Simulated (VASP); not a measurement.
## CoSn3: single point with PBEsol

The system is CoSn3.

```
Sn Co
1.0
     4.39766    0.00000    0.00000
     0.00000    4.39766    0.00000
     0.00000    0.00000    4.39766
Sn Co
3 1
Direct
  0.00000 0.50000 0.50000
  0.50000 0.00000 0.50000
  0.50000 0.50000 0.00000
  0.00000 0.00000 0.00000
```

| Quantity | Value |
| --- | --- |
| Program | VASP 6.6.1 |
| Task | single point |
| Functional | PBEsol |
| Potentials or basis | VASP PAW PBE potentials, release 64 (Sn_d, Co) |
| Cutoff | 520 eV |
| k mesh | 10 × 10 × 10 |
| Occupations | gaussian, width 0.1 eV |
| Spin | no spin polarisation |

```
Pressure               : -1.3 GPa
Band gap on the k mesh : zero (an odd number of electrons rules out a gap without spin polarisation)
```

Levels at points of the mesh, in eV from the Fermi level:
```
           k point  band 21  band 22  band 23  band 24  band 25  band 26  band 27  band 28  band 29  band 30
(0.00, 0.00, 0.00)    -3.50    -0.67    -0.67    -0.67    -0.11    -0.11     0.20     3.21     3.21     3.21
(0.50, 0.00, 0.00)    -1.74    -0.71    -0.66    -0.28    -0.28     0.25     0.25     0.44     0.73     2.13
(0.50, 0.50, 0.00)    -1.50    -0.78    -0.56    -0.52     0.19     0.43     1.31     1.31     2.04     2.04
(0.50, 0.50, 0.50)    -4.28    -4.28    -0.99    -0.45    -0.45    -0.17    -0.17    -0.17     7.57     7.57
```

It took 85 s on 1 thread of Intel(R) Xeon(R) 6975P-C (Granite Rapids), on a shared host, peak memory 0.28 GiB.

Caveat: the PAW data sets were made with another functional, which shifts forces and pressure a little; spin-orbit coupling is left out, which moves the levels of the heavy elements; the run has no spin polarisation. Spin polarisation is off, so any magnetic state and its effect on volume and gap are missing.
